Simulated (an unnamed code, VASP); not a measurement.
# Cr3N in VASP and in the unnamed code

The input INCAR:

```
  PREC = Accurate
  ENCUT = 520
  EDIFF = 1E-6
  ISMEAR = 0
  SIGMA = 0.1
  LREAL = False
  LASPH = True
  NELM = 150
  ALGO = Normal
  ISIF = 2
  LWAVE = False
  LCHARG = False
  ISPIN = 2
  MAGMOM = -3 3 3 0
  LORBIT = 11
  LMAXMIX = 4
  GGA = PE
  NBANDS = 32
```

Contents of KPOINTS:

```
Automatic mesh
0
Gamma
  6 6 6
```

Contents of POSCAR:

```
Cr3N
1.0
    3.5262849700      0.0000000000      0.0000000000
    0.0000000000      3.5262849700      0.0000000000
    0.0000000000      0.0000000000      3.4399469100
Cr N
3 1
Direct
    0.0000000000      0.5000000000      0.5000000000
    0.5000000000      0.0000000000      0.5000000000
    0.5000000000      0.5000000000      0.0000000000
    0.0000000000      0.0000000000      0.0000000000
```

Input for the unnamed code:

```yaml
crystal:
  lattice:
    - [3.52628497, 0.0, 0.0]
    - [0.0, 3.52628497, 0.0]
    - [0.0, 0.0, 3.43994691]
  atoms:
    - { symbol: Cr, position: [0.0, 0.5, 0.5], spin: -3.0 }
    - { symbol: Cr, position: [0.5, 0.0, 0.5], spin: 3.0 }
    - { symbol: Cr, position: [0.5, 0.5, 0.0], spin: 3.0 }
    - { symbol: "N", position: [0.0, 0.0, 0.0] }
basis:
  ecutwfc: 420
kpoints:
  mp_grid: { grid: [6, 6, 6] }
hamiltonian:
  xc: pbe
scf:
  occupations: { method: gaussian, width: 0.1 }
  lower_state_search: "off"
output:
  forces: true
  stress: true
  eigenvalues: true
  populations: true
magnetization:
  spin_polarized: true
```

Change from the starting cell: species swapped into the ZrCd3 type (P4/mmm, No. 123).

Alike in both runs: task single point; functional PBE; k mesh 6 × 6 × 6; occupations gaussian, width 0.1 eV; collinear spin.

```csv
,VASP,unnamed code
version,VASP 6.6.1,unnamed code
potentials or method,"VASP PAW PBE potentials, release 64 (Cr_pv, N)","scalar-relativistic, plane waves, PAW"
plane-wave cutoff (eV),520,420
valence electrons in the cell,41,47
```

```tsv
	VASP	unnamed code	unnamed code less VASP
gap on the k mesh at the Fermi level (eV)	none	none	-
pressure (GPa)	-7.1	-7.1	+0.08
traceless stress, the component that is largest in VASP (GPa)	1.39	1.40	+0.005
net moment per atom (μB)	0.14	0.14	-0.005
size of the moment on the site where the two differ most (μB)	1.66	1.54	-0.119
```

Site moments also hang on the region over which each program counts them. A gap of «none» marks a metal or a gap that the smearing closes. VASP's potentials hold 41 valence electrons a cell and the unnamed code's 47, so a difference there can come from the potentials and not from the codes.

How long it took:

- unnamed code: 16 s of wall time on 1 thread of an Arm Neoverse V1, started by `dft run input.yaml --threads 1 --pin off --max-ram 2560MiB --backend cpu --events-out ev --progress --plain --runs-dir out`.

Each time is that of a single run on a host shared with other jobs, which can slow it. A time includes anything else that the run computed. The unnamed code was a development build. These times show the scale of the cost.
